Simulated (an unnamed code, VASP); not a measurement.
One calculation of WS2, two programs

Contents of INCAR:

```
SYSTEM = WS2
PREC = Accurate
ENCUT = 520
EDIFF = 1E-7
ISMEAR = 0
SIGMA = 0.02
LREAL = .FALSE.
LASPH = .TRUE.
NELM = 100
ALGO = Normal
ISIF = 2
LWAVE = .FALSE.
LCHARG = .FALSE.
GGA = PS
NBANDS = 49
```

The input KPOINTS:

```
regular mesh
0
G
  12 12 2
  0 0 0
```

Contents of POSCAR:

```
WS2
1.0
    3.1472785915      0.0000000000      0.0000000000
   -1.5736392957      2.7256232130      0.0000000000
    0.0000000000      0.0000000000     19.1549488428
W S
3 6
Direct
    0.6666666667      0.3333333333      0.3326615702
    0.3333333333      0.6666666667      0.6659949035
    0.0000000000      0.0000000000      0.9993282369
    0.3333333333      0.6666666667      0.2508537506
    0.6666666667      0.3333333333      0.0811180125
    0.0000000000      0.0000000000      0.5841870840
    0.3333333333      0.6666666667      0.4144513458
    0.6666666667      0.3333333333      0.9175204173
    0.0000000000      0.0000000000      0.7477846792
```

Input for the unnamed code:

```yaml
crystal:
  lattice:
    - [3.1472785915, 0.0, 0.0]
    - [-1.5736392957, 2.725623213, 0.0]
    - [0.0, 0.0, 19.1549488428]
  atoms:
    - { symbol: W, position: [0.6666666667, 0.3333333333, 0.3326615702] }
    - { symbol: W, position: [0.3333333333, 0.6666666667, 0.6659949035] }
    - { symbol: W, position: [0.0, 0.0, 0.9993282369] }
    - { symbol: S, position: [0.3333333333, 0.6666666667, 0.2508537506] }
    - { symbol: S, position: [0.6666666667, 0.3333333333, 0.0811180125] }
    - { symbol: S, position: [0.0, 0.0, 0.584187084] }
    - { symbol: S, position: [0.3333333333, 0.6666666667, 0.4144513458] }
    - { symbol: S, position: [0.6666666667, 0.3333333333, 0.9175204173] }
    - { symbol: S, position: [0.0, 0.0, 0.7477846792] }
basis:
  ecutwfc: 420
kpoints:
  mp_grid: { grid: [12, 12, 2] }
  band_path: { path: [VBM, CBM], npoints: 2 }
hamiltonian:
  xc: pbesol
scf:
  occupations: { method: gaussian, width: 0.02 }
output:
  forces: true
  stress: true
  eigenvalues: true
checkpoint:
  read: start.run
  write: ck
  compress: false
  write_wavefunctions: false
  write_every: 100000
```

Alike in both runs: task single point; functional PBEsol; k mesh 12 × 12 × 2; occupations gaussian, width 0.02 eV; no spin polarisation.

```csv
,VASP,unnamed code
version,VASP 6.6.1,unnamed code
potentials or method,"VASP PAW PBE potentials, release 64 (W_sv, S)","scalar-relativistic, plane waves, PAW"
plane-wave cutoff (eV),520,420
valence electrons in the cell,78,78
```

|  | VASP | unnamed code | unnamed code less VASP |
| --- | --- | --- | --- |
| gap on the k mesh at the Fermi level (eV) | 1.17 | 1.16 | -0.015 |
| least direct gap on the mesh (eV) | 1.94 | 1.93 | -0.005 |
| pressure (GPa) | 0.1 | 0.0 | -0.11 |
| rms of the force components (eV/Å) | 0.010 | 0.000 | -0.0101 |

VASP's potentials were made for PBE, not for PBEsol. Atom by atom the forces differ by 0.010 eV/Å (rms over components). The functional is the same, so the differences come from potentials, cutoffs and numerics.

Spin-orbit coupling is off throughout.

Cost of the runs:

- unnamed code: 45 s of wall time on 1 thread of an Intel Xeon 6975P-C (Granite Rapids), started by `dft run input.yaml --threads 1 --pin off --max-ram 2560MiB --backend cpu --events-out ev --progress --plain --runs-dir out`.

Each run was timed once on a host shared with other jobs, which can slow it. A run may also have computed things that aren't shown. The unnamed code was a development build.
